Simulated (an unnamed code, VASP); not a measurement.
## One calculation of InP, two programs

File INCAR:

```
PREC     = Accurate       # precision mode
ENCUT    = 520            # plane-wave cutoff, eV
EDIFF    = 1E-6           # SCF threshold, eV
ISMEAR   = 0              # smearing method
SIGMA    = 0.1            # smearing width, eV
LREAL    = False          # projectors in reciprocal space
LASPH    = True           # aspherical terms in the spheres
NELM     = 80             # most SCF steps
ALGO     = Normal         # electronic algorithm
ISIF     = 2              # what is computed and relaxed
LWAVE    = False          # write WAVECAR
LCHARG   = False          # write CHGCAR
LDIPOL   = True         
IDIPOL   = 3            
DIPOL    = 0.5 0.5 0.500
GGA      = PE             # functional
NBANDS   = 66             # bands
```

File KPOINTS:

```
Automatic mesh
0
Gamma
  9 6 1
```

POSCAR

```
InP
1.0
    3.9175984287      0.0000000000      0.0000000000
    0.0000000000      5.5403208297      0.0000000000
    0.0000000000      0.0000000000     12.7939960717
In P
6 6
Direct
    0.5000000000      0.5000000000      0.1172424934
    0.0000000000      0.0000000000      0.2703454960
    0.5000000000      0.5000000000      0.4234484987
    0.0000000000      0.0000000000      0.5765515013
    0.5000000000      0.5000000000      0.7296545040
    0.0000000000      0.0000000000      0.8827575066
    0.5000000000      0.0000000000      0.1172424934
    0.0000000000      0.5000000000      0.2703454960
    0.5000000000      0.0000000000      0.4234484987
    0.0000000000      0.5000000000      0.5765515013
    0.5000000000      0.0000000000      0.7296545040
    0.0000000000      0.5000000000      0.8827575066
```

Input for the unnamed code:

```yaml
crystal:
  lattice:
    - [3.9175984287, 0.0, 0.0]
    - [0.0, 5.5403208297, 0.0]
    - [0.0, 0.0, 12.7939960717]
  atoms:
    - { symbol: In, position: [0.5, 0.5, 0.1172424934] }
    - { symbol: P, position: [0.5, 0.0, 0.1172424934] }
    - { symbol: In, position: [0.0, 0.0, 0.270345496] }
    - { symbol: P, position: [0.0, 0.5, 0.270345496] }
    - { symbol: In, position: [0.5, 0.5, 0.4234484987] }
    - { symbol: P, position: [0.5, 0.0, 0.4234484987] }
    - { symbol: In, position: [0.0, 0.0, 0.5765515013] }
    - { symbol: P, position: [0.0, 0.5, 0.5765515013] }
    - { symbol: In, position: [0.5, 0.5, 0.729654504] }
    - { symbol: P, position: [0.5, 0.0, 0.729654504] }
    - { symbol: In, position: [0.0, 0.0, 0.8827575066] }
    - { symbol: P, position: [0.0, 0.5, 0.8827575066] }
basis:
  ecutwfc: 420
kpoints:
  mp_grid: { grid: [9, 6, 1] }
hamiltonian:
  xc: pbe
scf:
  occupations: { method: gaussian, width: 0.1 }
  max_iter: 96
output:
  forces: true
  stress: true
  eigenvalues: true
efield:
  axis: 3
  dipole_correction: true
  ramp_width: 0.04
```

Alike in both runs: task single point; functional PBE; k mesh 9 × 6 × 1; occupations gaussian, width 0.1 eV; no spin polarisation.

|  | VASP | unnamed code |
| --- | --- | --- |
| version | VASP 6.6.1 | unnamed code |
| potentials or method | VASP PAW PBE potentials, release 64 (In_d, P) | scalar-relativistic, plane waves, PAW |
| plane-wave cutoff (eV) | 520 | 420 |
| valence electrons in the cell | 108 | 108 |

```csv
,VASP,unnamed code,unnamed code less VASP
gap on the k mesh at the Fermi level (eV),none,none,-
rms of the force components (eV/Å),0.144,0.145,+0.0001
```

A gap of «none» marks a metal or a gap that the smearing closes. With one functional, cell and mesh, what is left measures potentials, basis and numerics. The unnamed code's warnings: vacuum below fermi, vacuum density over bound.

Cost of the runs:

- unnamed code: 39 s of wall time on 1 thread of an Intel Xeon at 2.7 GHz, started by `dft run input.yaml --threads 1 --pin off --max-ram 2560MiB --backend cpu --events-out ev --progress --plain --runs-dir out`.

Each time is that of a single run on a host shared with other jobs, which can slow it. A time includes anything else that the run computed. The unnamed code was a development build. These times show the scale of the cost.
